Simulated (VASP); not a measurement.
Write the native input for VASP 6.6.1 that does the following.

```
Task                   : single point
Functional             : PBE
Potentials or basis    : VASP PAW PBE potentials, release 64 (Cs_sv, I)
Cutoff                 : 500 eV
k mesh                 : 6 × 6 × 6
Occupations            : gaussian, width 0.02 eV
Spin                   : no spin polarisation
Dipole correction      : no
Further INCAR settings : ALGO = Normal; EDIFF = 1e-06; NBANDS = 15
```

The structure of CsI lies in POSCAR:

```
CsI
1.0
    0.0000000000      3.8876658030      3.8876658030
    3.8876658030      0.0000000000      3.8876658030
    3.8876658030      3.8876658030      0.0000000000
Cs I
1 1
Direct
    0.0000000000      0.0000000000      0.0000000000
    0.5000000000      0.5000000000      0.5000000000
```

The input as run:

INCAR

```
SYSTEM = CsI
PREC = Accurate
ENCUT = 500
EDIFF = 1E-6
ISMEAR = 0
SIGMA = 0.02
LREAL = .FALSE.
LASPH = .TRUE.
NELM = 120
ALGO = Normal
ISIF = 2
LWAVE = .FALSE.
LCHARG = .FALSE.
GGA = PE
NBANDS = 15
GGA_COMPAT = .FALSE.
```

KPOINTS

```
regular mesh
0
G
  6 6 6
  0 0 0
```

Potentials or basis: VASP PAW PBE potentials, release 64 (Cs_sv, I).

Launch:

```sh
$ cat potpaw_PBE.64/Cs_sv/POTCAR potpaw_PBE.64/I/POTCAR > POTCAR
$ mpirun -np 1 vasp_std > vasp.out
```

Results of the run:

The pressure is 0.3 GPa. The band gap on the k mesh is 3.92 eV.

Caveat: spin-orbit coupling is left out, which moves the levels of the heavy elements.

Run time: 23 s on 1 thread of Intel(R) Xeon(R) Platinum 8259CL CPU @ 2.50GHz (Skylake/Cascade Lake), on a shared host, peak memory 0.24 GiB.
